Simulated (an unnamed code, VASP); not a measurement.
**One calculation of MoS2, two programs**

```
Mo S
1.0
     1.58000    0.91221    6.15000
    -1.58000    0.91221    6.15000
     0.00000   -1.82443    6.15000
Mo S
1 2
Cartesian
  0.0000 0.0000 0.0000
  0.0000 0.0000 4.6125
  0.0000 0.0000 7.6936
```

Alike in both runs: task relaxation of cell and atoms; functional PBEsol; k mesh 12 × 12 × 12; occupations fermi-dirac, width 0.08 eV; no spin polarisation.

```csv
,VASP,unnamed code
version,VASP 6.6.1,unnamed code
potentials or method,"VASP PAW PBE potentials, release 64 (Mo_sv, S)","PAW with the unnamed code's default frozen-core files, scalar-relativistic"
plane-wave cutoff (eV),600,420
valence electrons in the cell,26,26
```

The unnamed code gave:

- relaxed volume (Å³/atom): 17.91
- relaxed length of the cell vector where the two differ most in proportion (Å): 6.538

Q: Estimate VASP's values.

A: Relaxed volume (Å³/atom): 17.87; relaxed length of the cell vector where the two differ most in proportion (Å): 6.522.

VASP's potentials were made for PBE, not for PBEsol.

Cost of the runs:

- unnamed code: 45 s of wall time on 2 threads of an Arm Neoverse V2, started by `dft run input.yaml --threads 2 --pin off --max-ram 5120MiB --backend cpu --events-out ev --progress --plain --runs-dir out`.

Each run was timed once on a host shared with other jobs, which can slow it. The unnamed code's time covers its whole relaxation, of 7 steps. The unnamed code was a development build. These times show the scale of the cost.
